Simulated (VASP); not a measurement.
# Nb (Im-3m) in VASP: a series of runs, part 2 of 2

VASP 6.6.1. The steps go on from the part before.

## 3. Single point, PBEsol

This run uses another cell than the first one, of 17.57 Å³/atom, 1.073 times its volume.

Contents of INCAR:

```
PREC = Accurate
ENCUT = 520
EDIFF = 1E-6
ISMEAR = 0
SIGMA = 0.1
LREAL = False
LASPH = True
NELM = 100
ALGO = Normal
ISIF = 2
LWAVE = False
LCHARG = False
GGA = PS
NBANDS = 12
```

Contents of KPOINTS:

```
Automatic mesh
0
Gamma
  8 8 8
```

Contents of POSCAR:

```
Nb
1.0
   -1.6376092630      1.6376092630      1.6376092630
    1.6376092630     -1.6376092630      1.6376092630
    1.6376092630      1.6376092630     -1.6376092630
Nb
1
Direct
    0.0000000000      0.0000000000      0.0000000000
```

Potentials or basis: VASP PAW PBE potentials, release 64 (Nb_sv).

Started as:

```sh
> cat potpaw_PBE.64/Nb_sv/POTCAR > POTCAR
> mpirun -np 1 vasp_std > vasp.out
```

OUTCAR:

```text
PREC = Accurate
   ENCUT = 520
   EDIFF = 1E-6
   ISMEAR = 0
   LREAL = False
   LASPH = True
   NELM = 100
   ISIF = 2
   GGA = PS

 ion  position               nearest neighbor table
   1  0.000  0.000  0.000-

  LATTYP: Found a body centered cubic cell.
 ALAT       =     3.2752185260

  Lattice vectors:

 A1 = (  -1.6376092630,   1.6376092630,   1.6376092630)
 A2 = (   1.6376092630,  -1.6376092630,   1.6376092630)
 A3 = (   1.6376092630,   1.6376092630,  -1.6376092630)

Analysis of symmetry for initial positions (statically):
=====================================================================
 Subroutine PRICEL returns:
 Original cell was already a primitive cell.

 Routine SETGRP: Setting up the symmetry group for a
 body centered cubic supercell.

 Subroutine GETGRP returns: Found 48 space group operations
[... 9 lines left out ...]

 Routine SETGRP: Setting up the symmetry group for a
 body centered cubic supercell.

 Subroutine GETGRP returns: Found 48 space group operations
[... 11 lines left out ...]
                                     Primitive cell

  volume of cell :      17.5667

  direct lattice vectors                    reciprocal lattice vectors
    -1.637609263  1.637609263  1.637609263     0.000000000  0.305323139  0.305323139
     1.637609263 -1.637609263  1.637609263     0.305323139  0.000000000  0.305323139
     1.637609263  1.637609263 -1.637609263     0.305323139  0.305323139  0.000000000

  length of vectors
     2.836422446  2.836422446  2.836422446     0.431792124  0.431792124  0.431792124

  position of ions in fractional coordinates (direct lattice)
     0.000000000  0.000000000  0.000000000

  ion indices of the primitive-cell ions
   primitive index   ion index
                 1           1

----------------------------------------------------------------------------------------

 KPOINTS: Automatic mesh

Automatic generation of k-mesh.
[... 84 lines left out ...]
   IMIX   =      4    mixing-type and parameters
     AMIX     =   0.40;   BMIX     =  1.00
     AMIX_MAG =   1.60;   BMIX_MAG =  1.00
  volume/ion in A,a.u.               =      17.57       118.55
  Fermi-wavevector in a.u.,A,eV,Ry     =   1.480786  2.798280 29.833869  2.192728
  Thomas-Fermi vector in A             =   2.594777
   LORBIT       =      0    0 simple, 1 ext, 2 COOP (PROOUT), +10 PAW based schemes
   GGA     = PS    functional components
   LHFCALC =     F    Hartree Fock is set to
   AEXX    =    0.0000 exact exchange contribution
   IVDW    =     0    specifies the selected vdW correction
   LEPSILON=     F    determine dielectric tensor
   LRPA    =     F    only Hartree local field effects (RPA)
 non-spin polarized calculation
 Gauss-broadening in eV      SIGMA  =   0.10
  energy-cutoff  :      520.00
  volume of cell :       17.57
 maximum number of plane-waves:       490
 NGX is ok and might be reduce to    24
   NGX = 11   NGY = 11   NGZ = 11

 number of electron      13.0000001 magnetization

 Free energy of the ion-electron system (eV)
  ---------------------------------------------------
  ext. energy  EPLUGINS =         0.00000000
  ---------------------------------------------------
  free energy    TOTEN  =       -10.98019664 eV

  energy without entropy =      -10.97358927  energy(sigma->0) =      -10.97689295

 E-fermi :  11.2474     XC(G=0): -12.7636

 val. band max:       11.2130615396   @ k =   0.3750   0.2500  -0.0000
 cond. band min:      11.2712600686   @ k =   0.2500   0.0000   0.0000
 fundamental gap:      0.0581985290
 Fermi energy:        11.2473955665

 k-point     1 :       0.0000    0.0000    0.0000
  band No.  band energies     occupation
      1     -42.8748      2.00000
      2     -18.1318      2.00000
      3     -18.1318      2.00000
      4     -18.1318      2.00000
      5       5.3755      2.00000
      6      11.7351      0.00000
      7      11.7351      0.00000
      8      11.7351      0.00000
      9      14.7325      0.00000
     10      14.7325      0.00000
     11      25.6767      0.00000
     12      25.6767      0.00000
[... 331 lines left out ...]
 k-point    24 :      -0.3750    0.3750    0.2500
  band No.  band energies     occupation
      1     -42.5417      2.00000
      2     -19.2277      2.00000
      3     -18.8026      2.00000
      4     -18.6731      2.00000
      5       8.9208      2.00000
      6       9.4525      2.00000
      7      12.3570      0.00000
      8      13.1345      0.00000
      9      15.9959      0.00000
     10      17.3905      0.00000
     11      25.4964      0.00000
     12      27.3953      0.00000

 [... further k-points ...]
[... 5 lines left out ...]
  --------------------------------------------------------------------------------------
  -------------------------------------------------------------------------------------
  Total       -0.0206486     -0.0206486     -0.0206486      0.0000000      0.0000000      0.0000000
  in kB       -1.8832644     -1.8832644     -1.8832644      0.0000000      0.0000000      0.0000000
  external PRESSURE =      -1.8832644 kB  Pullay stress =       0.0000000 kB

 VOLUME and BASIS-vectors are now :
 -----------------------------------------------------------------------------
  energy-cutoff  :      520.00
  volume of cell :       17.57
      direct lattice vectors                 reciprocal lattice vectors
    -1.637609263  1.637609263  1.637609263     0.000000000  0.305323139  0.305323139
     1.637609263 -1.637609263  1.637609263     0.305323139  0.000000000  0.305323139
     1.637609263  1.637609263 -1.637609263     0.305323139  0.305323139  0.000000000

 POSITION                                       TOTAL-FORCE (eV/Angst)
 -----------------------------------------------------------------------------------
      0.00000      0.00000      0.00000         0.000000      0.000000      0.000000
 -----------------------------------------------------------------------------------
    total drift:                                0.000000     -0.000000      0.000000

  FREE ENERGIE OF THE ION-ELECTRON SYSTEM (eV)
  ---------------------------------------------------
  free  energy   TOTEN  =       -10.9801966383 eV

  energy  without entropy=      -10.9735892715  energy(sigma->0) =      -10.97689295
```

stdout:

```text
POSCAR found type information on POSCAR Nb
 POSCAR found :  1 types and       1 ions
 scaLAPACK will be used
 -----------------------------------------------------------------------------
|                                                                             |
|                                                                             |
|     You enforced a specific xc type in the INCAR file but a different       |
|     I HOPE YOU KNOW WHAT YOU ARE DOING!                                     |
|                                                                             |
 -----------------------------------------------------------------------------

 LDA part: xc-table for (Slater+PW92), standard interpolation
 POSCAR, INCAR and KPOINTS ok, starting setup
 FFT: planning ... GRIDC
 FFT: planning ... GRID_SOFT
 FFT: planning ... GRID
 WAVECAR not read
 entering main loop
```

Run time: 6.1 s. Hardware: 1 thread of AMD EPYC 7R13 (Zen 3), shared host; peak memory 0.1 GiB.

What came out:

```
Free energy : -10.9802 eV
Pressure    : -0.2 GPa
```

Caveat: the PAW data sets were made with another functional, which shifts forces and pressure a little.

## 4. Relaxation of cell and atoms, PBEsol

Contents of INCAR:

```
SYSTEM = Nb
PREC = Accurate
ENCUT = 600
EDIFF = 1E-6
ISMEAR = 0
SIGMA = 0.1
LREAL = .False.
LASPH = .True.
NELM = 100
ALGO = Fast
ISIF = 3
LWAVE = .False.
LCHARG = .False.
GGA = PS
IBRION = 2
NSW = 80
EDIFFG = -0.05
```

Contents of KPOINTS:

```
Automatic mesh
0
Gamma
  8 8 8
  0 0 0
```

Contents of POSCAR:

```
Nb
1.0
   -1.5997400926      1.5997400926      1.5997400926
    1.5997400926     -1.5997400926      1.5997400926
    1.5997400926      1.5997400926     -1.5997400926
Nb
1
Direct
    0.0000000000      0.0000000000      0.0000000000
```

Started as:

```sh
> cat potpaw_PBE.64/Nb_sv/POTCAR > POTCAR
> mpirun -np 1 vasp_std > vasp.out
```

Wall time 42 s (1 thread of Intel Xeon Platinum 8259CL at 2.50GHz (Skylake/Cascade Lake), shared host); peak memory 0.15 GiB.

Results (log left out):

```
Free energy                            : -10.9797 eV
Relaxed volume                         : 17.56 Å³/atom
Relaxed cell                           : a = 2.836 Å, b = 2.836 Å, c = 2.836 Å, α = 109.47°, β = 109.47°, γ = 109.47°
Space group after relaxing (to 0.05 Å) : Im-3m (No. 229)
Energy gained by relaxing              : 52.5 meV/atom
Ionic steps                            : 4
Pressure after relaxing                : -0.2 GPa
```

Step by step:
| step | energy change (eV) | largest force (eV/Å) | pressure (GPa) | volume (Å³) |
| --- | --- | --- | --- | --- |
| 1 | 0.0000 | 0.0000 | 15.11 | 16.38 |
| 2 | 0.1504 | 0.0000 | -20.93 | 20.32 |
| 3 | -0.0524 | 0.0000 | -0.60 | 17.62 |
| 4 | -0.0525 | 0.0000 | -0.22 | 17.56 |

Final structure:
```yaml
crystal:
  lattice:
    - [-1.63754, 1.63754, 1.63754]
    - [1.63754, -1.63754, 1.63754]
    - [1.63754, 1.63754, -1.63754]
  atoms:
    - { symbol: Nb, position: [0.00000, 0.00000, 0.00000] }
```

Levels at points of the mesh, in eV from the Fermi level:
```tsv
k point	band 3	band 4	band 5	band 6	band 7	band 8	band 9	band 10
(0.00, 0.00, 0.00)	-29.38	-29.38	-5.87	0.49	0.49	0.49	3.49	3.49
(0.50, 0.00, 0.00)	-29.84	-29.39	-3.71	-1.61	2.55	3.53	4.24	6.75
(0.50, 0.50, 0.50)	-30.39	-30.39	-3.74	-3.74	5.94	5.94	5.94	9.41
```

Caveat: the PAW data sets were made with another functional, which shifts forces and pressure a little.

## 5. Summary

```tsv
task	cell	cutoff (eV)	gap on the mesh (eV)	pressure (GPa)
single point	a = 2.771 Å, angles 109.5°, 1 atom	520	none	15.0
single point	a = 2.836 Å, angles 109.5°, 1 atom	520	none	-0.2
relaxation of cell and atoms	relaxed from a = 2.771 Å, angles 109.5°, 1 atom	600	none	-0.2
```

Alike in all rows: level PBEsol; potentials or basis VASP PAW PBE potentials, release 64 (Nb_sv); no spin polarisation; k mesh 8 × 8 × 8; smearing gaussian 0.1 eV.

Caveats: the PAW data sets were made with another functional, which shifts forces and pressure a little.

Total energies depend on the potentials used, so only differences within one code and one set of settings carry meaning.
